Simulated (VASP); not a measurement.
# MgO in VASP: further runs, part 2 of 2

VASP 6.6.1. The steps go on from the part before.

## Step 3: Single point, PBE+D3(BJ)

This run uses another cell than the first one.

INCAR

```
SYSTEM = MgO
ALGO = Normal
DIPOL = 0.5 0.5 0.500
EDIFF = 1E-6
ENCUT = 520
GGA = PE
GGA_COMPAT = .False.
IDIPOL = 3
ISIF = 2
ISMEAR = 0
IVDW = 12
LASPH = .True.
LCHARG = .False.
LDIPOL = .True.
LREAL = .False.
LWAVE = .False.
NBANDS = 11
NELM = 120
NELMDL = -8
PREC = Accurate
SIGMA = 0.02
```

KPOINTS

```
k-points
0
Gamma
  9 9 1
  0 0 0
```

POSCAR

```
MgO
1.0
    3.2140000000      0.0000000000      0.0000000000
   -1.6070000000      2.7834056478      0.0000000000
    0.0000000000      0.0000000000     28.0000000000
Mg O
1 1
Direct
    0.3333333333      0.6666666667      0.5051071429
    0.6666666667      0.3333333333      0.4948928571
```

Potentials or basis: VASP PAW PBE potentials, release 64 (Mg, O).

The run is started by

```bash
> cat potpaw_PBE.64/Mg/POTCAR potpaw_PBE.64/O/POTCAR > POTCAR
> mpirun -np 1 vasp_std > vasp.out
```

OUTCAR:

```text
SYSTEM = MgO
   EDIFF = 1E-6
   ENCUT = 520
   GGA = PE
   ISIF = 2
   ISMEAR = 0
   IVDW = 12
   LASPH = .True.
   LREAL = .False.
   NELM = 120
   NELMDL = -8
   PREC = Accurate
 IVDW          = 12

 ion  position               nearest neighbor table
   1  0.333  0.667  0.505-   2 1.88   2 1.88   2 1.88
   2  0.667  0.333  0.495-   1 1.88   1 1.88   1 1.88

  LATTYP: Found a hexagonal cell.
 ALAT       =     3.2140000000
 C/A-ratio  =     8.7118855009

  Lattice vectors:

 A1 = (   3.2140000000,   0.0000000000,   0.0000000000)
 A2 = (  -1.6070000000,   2.7834056478,   0.0000000000)
 A3 = (   0.0000000000,   0.0000000000,  28.0000000000)

Analysis of symmetry for initial positions (statically):
=====================================================================
 Subroutine PRICEL returns:
 Original cell was already a primitive cell.

 Routine SETGRP: Setting up the symmetry group for a
 hexagonal supercell.

 Subroutine GETGRP returns: Found  6 space group operations
 (whereof  6 operations were pure point group operations)
 out of a pool of 24 trial point group operations.

[... 167 lines left out ...]
      7      -0.1520      0.00000
      8       0.6816      0.00000
      9       1.3946      0.00000
     10       2.1383      0.00000
     11       2.2283      0.00000
[... 141 lines left out ...]
 k-point    12 :       0.3333    0.3333    0.0000
  band No.  band energies     occupation
      1     -19.9352      2.00000
      2      -6.7137      2.00000
      3      -6.5507      2.00000
      4      -5.0821      2.00000
      5       2.5723      0.00000
      6       2.8662      0.00000
      7       4.2839      0.00000
      8       5.6675      0.00000
      9       5.7446      0.00000
     10       5.8201      0.00000
     11       5.8889      0.00000

------------------------ aborting loop because EDIFF is reached ----------------------------------------

 vacuum level on the upper side and lower side of the slab       (xc-potential included)        -1.352         1.326

 Edisp (eV)   -0.16852

 E8    (eV) :    -0.0701

  FORCE on cell =-STRESS in cart. coord.  units (eV):
  Direction    XX          YY          ZZ          XY          YZ          ZX
  --------------------------------------------------------------------------------------
  -------------------------------------------------------------------------------------
  Total       1.48318     1.48318    -0.37963     0.00000     0.00000     0.00000
  in kB       9.48689     9.48689    -2.42823     0.00000     0.00000     0.00000
  external pressure =        5.52 kB  Pullay stress =        0.00 kB

 VOLUME and BASIS-vectors are now :
 -----------------------------------------------------------------------------
  energy-cutoff  :      520.00
  volume of cell :      250.48
      direct lattice vectors                 reciprocal lattice vectors
     3.214000000  0.000000000  0.000000000     0.311138768  0.179636051  0.000000000
    -1.607000000  2.783405648  0.000000000     0.000000000  0.359272103  0.000000000
     0.000000000  0.000000000 28.000000000     0.000000000  0.000000000  0.035714286

 POSITION                                       TOTAL-FORCE (eV/Angst)
 -----------------------------------------------------------------------------------
     -0.00000      1.85560     14.14300         0.000000     -0.000000     -1.271706
      1.60700      0.92780     13.85700        -0.000000      0.000000      1.271706
 -----------------------------------------------------------------------------------
    total drift:                               -0.000000      0.000000     -0.000338

  FREE ENERGIE OF THE ION-ELECTRON SYSTEM (eV)
  ---------------------------------------------------
  free  energy   TOTEN  =       -10.9130403121 eV

  energy  without entropy=      -10.9130403121  energy(sigma->0) =      -10.91304031

 vacuum level on the upper side and lower side of the slab        -0.810         1.941
```

OSZICAR:

```text
N       E                     dE             d eps       ncg     rms          rms(c)
DAV:   1     0.645994078071E+02    0.64599E+02   -0.25400E+03   288   0.458E+02
DAV:   2    -0.378246534928E+01   -0.68382E+02   -0.59514E+02   388   0.104E+02
DAV:   3    -0.141324746019E+02   -0.10350E+02   -0.10336E+02   335   0.565E+01
[... 18 lines left out ...]
DAV:  22    -0.107445121541E+02   -0.57089E-05   -0.44952E-07   342   0.254E-03    0.726E-04
DAV:  23    -0.107445188556E+02   -0.67015E-05   -0.18955E-07   319   0.222E-03    0.439E-04
DAV:  24    -0.107445204679E+02   -0.16123E-05   -0.26936E-08   322   0.764E-04    0.165E-04
DAV:  25    -0.107445216616E+02   -0.11937E-05   -0.24232E-08   319   0.522E-04    0.550E-05
DAV:  26    -0.107445217364E+02   -0.74810E-07   -0.20507E-09   336   0.178E-04
   1 F= -.10913040E+02 E0= -.10913040E+02  d E =-.171445E-20
```

It took 53 s on 1 thread of Intel Xeon 8481C, shared host; peak memory 0.34 GiB.

What came out:

```yaml
Free_energy: -10.9130 eV
Largest_force: 1.272 eV/Å
Band_gap_on_the_k_mesh: 2.74 eV (least direct gap 2.89 eV)
Dispersion_energy_per_atom: -0.084 eV
```

Forces in eV/Å, atoms in the order of the input:
```
Mg   0.000  0.000 -1.272
O    0.000  0.000  1.272
```

Levels at points of the mesh, in eV from the valence-band top:
| k point | band 1 | band 2 | band 3 | band 4 | band 5 | band 6 | band 7 | band 8 |
| --- | --- | --- | --- | --- | --- | --- | --- | --- |
| (0.00, 0.00, 0.00) | -15.38 | -1.16 | -0.15 | -0.15 | 2.74 | 4.43 | 4.93 | 5.76 |

## Step 4: Single point, PBE+D3(BJ)

INCAR

```
  ALGO = Normal
  DIPOL = 0.5 0.5 0.500
  EDIFF = 1E-6
  ENCUT = 520
  GGA = PE
  GGA_COMPAT = False
  IDIPOL = 3
  ISIF = 2
  ISMEAR = 0
  IVDW = 12
  LASPH = True
  LCHARG = True
  LDIPOL = True
  LELF = True
  LREAL = False
  LVACPOTAV = True
  LVHAR = True
  LWAVE = False
  NBANDS = 11
  NELM = 120
  NELMDL = -8
  PREC = Accurate
  SIGMA = 0.02
```

KPOINTS

```
k-points
0
Gamma
  9 9 1
```

POSCAR

```
MgO
1.0
    3.1300000000      0.0000000000      0.0000000000
   -1.5650000000      2.7106595138      0.0000000000
    0.0000000000      0.0000000000     28.0000000000
Mg O
1 1
Direct
    0.3333333333      0.6666666667      0.5025535714
    0.6666666667      0.3333333333      0.4974464286
```

The run is started by

```bash
> cat potpaw_PBE.64/Mg/POTCAR potpaw_PBE.64/O/POTCAR > POTCAR
> mpirun -np 1 vasp_std > vasp.out
```

Run time: 35 s. Hardware: 1 thread of Intel Xeon 8481C, shared host; peak memory 0.34 GiB.

It converged, with:

```yaml
Free_energy: -10.8859 eV
Largest_force: 0.514 eV/Å
Band_gap_on_the_k_mesh: 3.40 eV (least direct gap 3.56 eV)
Dispersion_energy_per_atom: -0.089 eV
```

Forces on the atoms (eV/Å):
```
Mg   0.000  0.000 -0.514
O    0.000  0.000  0.514
```

Levels at points of the mesh, in eV from the valence-band top:
```tsv
k point	band 1	band 2	band 3	band 4	band 5	band 6	band 7	band 8	band 9
(0.00, 0.00, 0.00)	-15.51	-1.15	-0.16	-0.16	3.40	4.99	5.36	5.93	6.40
```

## Step 5: The runs side by side

| cell | gap on the mesh (eV) | largest force (eV/Å) |
| --- | --- | --- |
| a = 3.130, b = 3.130, c = 28.000 Å, angles 90.0, 90.0, 120.0°, 2 atoms, atomic positions A | 0.31 | 3.76 |
| a = 3.214, b = 3.214, c = 28.000 Å, angles 90.0, 90.0, 120.0°, 2 atoms, atomic positions B | 2.74 | 1.27 |
| a = 3.130, b = 3.130, c = 28.000 Å, angles 90.0, 90.0, 120.0°, 2 atoms, atomic positions C | 3.40 | 0.51 |

Alike in all rows: task single point; level PBE+D3(BJ); potentials or basis VASP PAW PBE potentials, release 64 (Mg, O); no spin polarisation; k mesh 9 × 9 × 1; cutoff (eV) 520; smearing gaussian 0.02 eV.

Caveats: semilocal functionals underestimate gaps, and a narrow one can read as zero (at least some runs).

Total energies depend on the potentials used, so only differences within one code and one set of settings carry meaning.
